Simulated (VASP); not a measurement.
# RbZnCl3 (Pm-3m) in VASP: further runs

RbZnCl3 is run at these levels: r2SCAN; tasks: single point.

Program: VASP 6.6.1. These are calculated values, not measurements. Logs are shortened: lines on timing, memory, paths and dates and some standing lists are left out, and cuts for length are marked.

## 1. The cell of the first run

The structure is cubic, space group Pm-3m (No. 221). The conventional cell has a = 4.888 Å, b = 4.888 Å, c = 4.888 Å, α = 90.00°, β = 90.00°, γ = 90.00°. Rb (site symmetry m-3m) has 12 Cl at 3.46 Å and 8 Zn at 4.23 Å within 4.5 Å. Within 3.2 Å of Zn (site symmetry m-3m) lie 6 Cl at 2.44 Å. Cl (site symmetry 4/mmm) has 2 Zn at 2.44 Å within 3.2 Å.

## 2. Single point, r2SCAN (23.36 Å³/atom)

Input file POSCAR:

```
RbZnCl3
1.0
    4.8881849091      0.0000000000      0.0000000000
    0.0000000000      4.8881849091      0.0000000000
    0.0000000000      0.0000000000      4.8881849091
Rb Zn Cl
1 1 3
Direct
    0.0000000000      0.0000000000      0.0000000000
    0.5000000000      0.5000000000      0.5000000000
    0.5000000000      0.5000000000      0.0000000000
    0.5000000000      0.0000000000      0.5000000000
    0.0000000000      0.5000000000      0.5000000000
```

Input file INCAR.step1:

```
PREC = Accurate ; ENCUT = 550
ISMEAR = 0 ; SIGMA = 0.01
LREAL = False ; LASPH = True
NELM = 120 ; NBANDS = 29
GGA = PE ; ALGO = Normal
EDIFF = 1E-5 ; LWAVE = True
LCHARG = False ; GGA_COMPAT = False
```

Input file INCAR.step2:

```
PREC = Accurate ; ENCUT = 550
EDIFF = 1E-6 ; ISMEAR = 0
SIGMA = 0.01 ; LREAL = False
LASPH = True ; NELM = 120
ALGO = Normal ; ISIF = 2
LWAVE = False ; LCHARG = False
METAGGA = R2SCAN ; LMIXTAU = True
NBANDS = 29 ; ISTART = 1
GGA_COMPAT = False
```

Input file KPOINTS:

```
regular mesh
0
Gamma
  4 4 4
```

Potentials or basis: VASP PAW PBE potentials, release 64 (Rb_sv, Zn, Cl).

Launch:

```bash
$ cat potpaw_PBE.64/Rb_sv/POTCAR potpaw_PBE.64/Zn/POTCAR potpaw_PBE.64/Cl/POTCAR > POTCAR
$ cp INCAR.step1 INCAR
$ mpirun -np 1 vasp_std > vasp.out
$ cp INCAR.step2 INCAR
$ mpirun -np 1 vasp_std > vasp.out
```

OUTCAR:

```text
PREC = Accurate
   ENCUT = 550
   EDIFF = 1E-6
   ISMEAR = 0
   LREAL = False
   LASPH = True
   NELM = 120
   ISIF = 2
   METAGGA = R2SCAN
   ISTART = 1

 ion  position               nearest neighbor table
   1  0.000  0.000  0.000-   3 3.46   4 3.46   5 3.46   4 3.46   5 3.46   3 3.46   5 3.46   5 3.46
                             3 3.46   4 3.46   4 3.46   3 3.46   2 4.23   2 4.23   2 4.23   2 4.23
   2  0.500  0.500  0.500-   3 2.44   4 2.44   5 2.44   3 2.44   4 2.44   5 2.44   1 4.23   1 4.23
                             1 4.23   1 4.23   1 4.23   1 4.23   1 4.23   1 4.23
   3  0.500  0.500  0.000-   2 2.44   2 2.44   1 3.46   1 3.46   1 3.46   1 3.46
   4  0.500  0.000  0.500-   2 2.44   2 2.44   1 3.46   1 3.46   1 3.46   1 3.46
   5  0.000  0.500  0.500-   2 2.44   2 2.44   1 3.46   1 3.46   1 3.46   1 3.46

  LATTYP: Found a simple cubic cell.
 ALAT       =     4.8881849091

  Lattice vectors:

 A1 = (   4.8881849091,   0.0000000000,   0.0000000000)
 A2 = (   0.0000000000,   4.8881849091,   0.0000000000)
 A3 = (   0.0000000000,   0.0000000000,   4.8881849091)

Analysis of symmetry for initial positions (statically):
=====================================================================
 Subroutine PRICEL returns:
 Original cell was already a primitive cell.

 Routine SETGRP: Setting up the symmetry group for a
 simple cubic supercell.

 Subroutine GETGRP returns: Found 48 space group operations
 (whereof 48 operations were pure point group operations)
 out of a pool of 48 trial point group operations.

The static configuration has the point symmetry O_h .

Analysis of symmetry for dynamics (positions and initial velocities):
=====================================================================
 Subroutine PRICEL returns:
 Original cell was already a primitive cell.

 Routine SETGRP: Setting up the symmetry group for a
 simple cubic supercell.

 Subroutine GETGRP returns: Found 48 space group operations
 (whereof 48 operations were pure point group operations)
 out of a pool of 48 trial point group operations.

The dynamic configuration has the point symmetry O_h .

 Subroutine INISYM returns: Found 48 space group operations
 (whereof 48 operations are pure point group operations),
 and found     1 'primitive' translations

----------------------------------------------------------------------------------------

                                     Primitive cell

  volume of cell :     116.8000

  direct lattice vectors                    reciprocal lattice vectors
     4.888184909  0.000000000  0.000000000     0.204574912  0.000000000  0.000000000
     0.000000000  4.888184909  0.000000000     0.000000000  0.204574912  0.000000000
     0.000000000  0.000000000  4.888184909     0.000000000  0.000000000  0.204574912

  length of vectors
     4.888184909  4.888184909  4.888184909     0.204574912  0.204574912  0.204574912

  position of ions in fractional coordinates (direct lattice)
     0.000000000  0.000000000  0.000000000
     0.500000000  0.500000000  0.500000000
     0.500000000  0.500000000  0.000000000
     0.500000000  0.000000000  0.500000000
     0.000000000  0.500000000  0.500000000

  ion indices of the primitive-cell ions
   primitive index   ion index
                 1           1
                 2           2
                 3           3
                 4           4
                 5           5

----------------------------------------------------------------------------------------

 KPOINTS: regular mesh

Automatic generation of k-mesh.
 Grid dimensions read from file:
 generate k-points for:    4    4    4

 Generating k-lattice:

  Cartesian coordinates                     Fractional coordinates (reciprocal lattice)
     0.051143728  0.000000000  0.000000000     0.250000000  0.000000000  0.000000000
     0.000000000  0.051143728  0.000000000     0.000000000  0.250000000  0.000000000
     0.000000000  0.000000000  0.051143728     0.000000000  0.000000000  0.250000000

  Length of vectors
     0.051143728  0.051143728  0.051143728

  Shift w.r.t. Gamma in fractional coordinates (k-lattice)
     0.000000000  0.000000000  0.000000000

 Subroutine IBZKPT returns following result:
 ===========================================

 Found     10 irreducible k-points:

 Following reciprocal coordinates:
            Coordinates               Weight
  0.000000  0.000000  0.000000      1.000000
  0.250000  0.000000  0.000000      6.000000
  0.500000  0.000000  0.000000      3.000000
  0.250000  0.250000  0.000000     12.000000
  0.500000  0.250000  0.000000     12.000000
  0.500000  0.500000  0.000000      3.000000
  0.250000  0.250000  0.250000      8.000000
  0.500000  0.250000  0.250000     12.000000
  0.500000  0.500000  0.250000      6.000000
  0.500000  0.500000  0.500000      1.000000
   k-points           NKPTS =     10   k-points in BZ     NKDIM =     10   number of bands    NBANDS=     29
   number of dos      NEDOS =    301   number of ions     NIONS =      5
   total plane-waves  NPLWV =  64000
   dimension x,y,z NGX =    40 NGY =   40 NGZ =   40
   dimension x,y,z NGXF=    80 NGYF=   80 NGZF=   80
   ions per type =               1   1   3
   NGX,Y,Z   is equivalent  to a cutoff of  13.60, 13.60, 13.60 a.u.
   NGXF,Y,Z  is equivalent  to a cutoff of  27.21, 27.21, 27.21 a.u.
 SYSTEM =  unknown system
   PREC   = accura    normal or accurate (medium, high low for compatibility)
   ISTART =      1    job   : 0-new  1-cont  2-samecut
   ICHARG =      0    charge: 1-file 2-atom 10-const
   ISPIN  =      1    spin polarized calculation?
   LNONCOLLINEAR =      F non collinear calculations
   LSORBIT =      F    spin-orbit coupling
   LASPH  =      T    aspherical Exc in radial PAW
   ENCUT  =  550.0 eV  40.42 Ry    6.36 a.u.   9.35  9.35  9.35*2*pi/ulx,y,z
   NELM   =    120;   NELMIN=  2; NELMDL=  0     # of ELM steps
   EDIFF  = 0.1E-05   stopping-criterion for ELM
   LREAL  =      F    real-space projection
   EDIFFG = 0.1E-04   stopping-criterion for IOM
   NSW    =      0    number of steps for IOM
   IBRION =     -1    ionic relax: 0-MD 1-quasi-New 2-CG
   NFREE  =      0    steps in history (QN), initial steepest desc. (CG)
   ISIF   =      2    stress and relaxation
   ISYM   =      2    0-nonsym 1-usesym 2-fastsym
   POTIM  = 0.5000    time-step for ionic-motion
   TEBEG  =    0.0;   TEEND  =   0.0 temperature during run
   PSTRESS=    0.0 pullay stress
   NELECT =      42.0000    total number of electrons
   NUPDOWN=      -1.0000    fix difference up-down
   EMIN   =  10.00;   EMAX   =-10.00  energy-range for DOS
   EFERMI =   0.00;   METHOD = LEGACY
   ISMEAR =     0;   SIGMA  =   0.01  broadening in eV -4-tet -1-fermi 0-gaus
   EFERMI_NEDOS =   21; number of points for ismear=-14 and -15
   IALGO  =     38    algorithm
   IMIX   =      4    mixing-type and parameters
     AMIX     =   0.40;   BMIX     =  1.00
     AMIX_MAG =   1.60;   BMIX_MAG =  1.00
  volume/ion in A,a.u.               =      23.36       157.64
  Fermi-wavevector in a.u.,A,eV,Ry     =   1.164154  2.199931 18.439346  1.355254
  Thomas-Fermi vector in A             =   2.300695
   LORBIT       =      0    0 simple, 1 ext, 2 COOP (PROOUT), +10 PAW based schemes
   METAGGA = R2SCAN    functional components
   LHFCALC =     F    Hartree Fock is set to
   AEXX    =    0.0000 exact exchange contribution
   IVDW    =     0    specifies the selected vdW correction
   LEPSILON=     F    determine dielectric tensor
   LRPA    =     F    only Hartree local field effects (RPA)
 non-spin polarized calculation
 Gauss-broadening in eV      SIGMA  =   0.01
  energy-cutoff  :      550.00
  volume of cell :      116.80
 maximum number of plane-waves:      3450
 NGX is ok and might be reduce to    40

 number of electron      41.9999990 magnetization

 Free energy of the ion-electron system (eV)
  ---------------------------------------------------
  ext. energy  EPLUGINS =         0.00000000
  ---------------------------------------------------
  free energy    TOTEN  =       -49.42757257 eV

  energy without entropy =      -49.42757257  energy(sigma->0) =      -49.42757257

 E-fermi :   0.0847     XC(G=0):  -9.5325

 val. band max:       -0.0460971823   @ k =   0.5000   0.5000   0.5000
 cond. band min:       2.2568493922   @ k =   0.0000   0.0000   0.0000
 fundamental gap:      2.3029465745
 Fermi energy:         0.0847186493

 k-point     1 :       0.0000    0.0000    0.0000
  band No.  band energies     occupation
      1     -24.8852      2.00000
      2     -14.6545      2.00000
      3     -13.6165      2.00000
      4     -13.6165      2.00000
      5      -8.4920      2.00000
      6      -8.4920      2.00000
[... 21 lines left out ...]
     28       8.4760      0.00000
     29      12.4065      0.00000

 k-point     2 :       0.2500    0.0000    0.0000
  band No.  band energies     occupation
      1     -24.8833      2.00000
      2     -14.5431      2.00000
      3     -13.7351      2.00000
      4     -13.6110      2.00000
      5      -8.4763      2.00000
      6      -8.4763      2.00000
[... 21 lines left out ...]
     28       9.2599      0.00000
     29      11.3982      0.00000

 k-point     3 :       0.5000    0.0000    0.0000
  band No.  band energies     occupation
      1     -24.8814      2.00000
      2     -14.3837      2.00000
      3     -13.9007      2.00000
      4     -13.6054      2.00000
      5      -8.4603      2.00000
      6      -8.4603      2.00000
[... 21 lines left out ...]
     28      10.1752      0.00000
     29      10.8952      0.00000

 k-point     4 :       0.2500    0.2500    0.0000
  band No.  band energies     occupation
      1     -24.8816      2.00000
      2     -14.4279      2.00000
      3     -13.7686      2.00000
      4     -13.6757      2.00000
      5      -8.4811      2.00000
      6      -8.4616      2.00000
[... 149 lines left out ...]
     28      10.1403      0.00000
     29      10.7740      0.00000

 k-point     9 :       0.5000    0.5000    0.2500
  band No.  band energies     occupation
      1     -24.8769      2.00000
      2     -13.9388      2.00000
      3     -13.8946      2.00000
      4     -13.8946      2.00000
      5      -8.5310      2.00000
      6      -8.5310      2.00000
[... 21 lines left out ...]
     28      10.0988      0.00000
     29      10.5400      0.00000

 k-point    10 :       0.5000    0.5000    0.5000
  band No.  band energies     occupation
      1     -24.8756      2.00000
      2     -13.8778      2.00000
      3     -13.8778      2.00000
      4     -13.8778      2.00000
      5      -8.5854      2.00000
      6      -8.5854      2.00000
[... 21 lines left out ...]
     28       9.9230      0.00000
     29       9.9230      0.00000

------------------------ aborting loop because EDIFF is reached ----------------------------------------

  FORCE on cell =-STRESS in cart. coord.  units (eV):
  Direction    XX          YY          ZZ          XY          YZ          ZX
  --------------------------------------------------------------------------------------
  -------------------------------------------------------------------------------------
  Total        1.0420253      1.0420253      1.0420253     -0.0000000     -0.0000000     -0.0000000
  in kB       14.2937425     14.2937425     14.2937425     -0.0000000     -0.0000000     -0.0000000
  external PRESSURE =      14.2937425 kB  Pullay stress =       0.0000000 kB

 VOLUME and BASIS-vectors are now :
 -----------------------------------------------------------------------------
  energy-cutoff  :      550.00
  volume of cell :      116.80
      direct lattice vectors                 reciprocal lattice vectors
     4.888184909  0.000000000  0.000000000     0.204574912  0.000000000  0.000000000
     0.000000000  4.888184909  0.000000000     0.000000000  0.204574912  0.000000000
     0.000000000  0.000000000  4.888184909     0.000000000  0.000000000  0.204574912

 POSITION                                       TOTAL-FORCE (eV/Angst)
 -----------------------------------------------------------------------------------
      0.00000      0.00000      0.00000         0.000000      0.000000      0.000000
      2.44409      2.44409      2.44409         0.000000      0.000000      0.000000
      2.44409      2.44409      0.00000         0.000000      0.000000      0.000000
      2.44409      0.00000      2.44409         0.000000      0.000000      0.000000
      0.00000      2.44409      2.44409         0.000000      0.000000      0.000000
 -----------------------------------------------------------------------------------
    total drift:                               -0.000000      0.000000     -0.000000

  FREE ENERGIE OF THE ION-ELECTRON SYSTEM (eV)
  ---------------------------------------------------
  free  energy   TOTEN  =       -49.4275725666 eV

  energy  without entropy=      -49.4275725666  energy(sigma->0) =      -49.42757257
```

Wall time 1.9 min (1 thread of Intel Xeon (Emerald Rapids), shared host); peak memory 0.28 GiB.

Results:

```
Free energy            : -49.4276 eV
Pressure               : 1.4 GPa
Band gap on the k mesh : 2.30 eV (least direct gap 2.75 eV)
```

Caveat: the PAW data sets were made with another functional, which shifts forces and pressure a little.

[end of part 1 of 2]
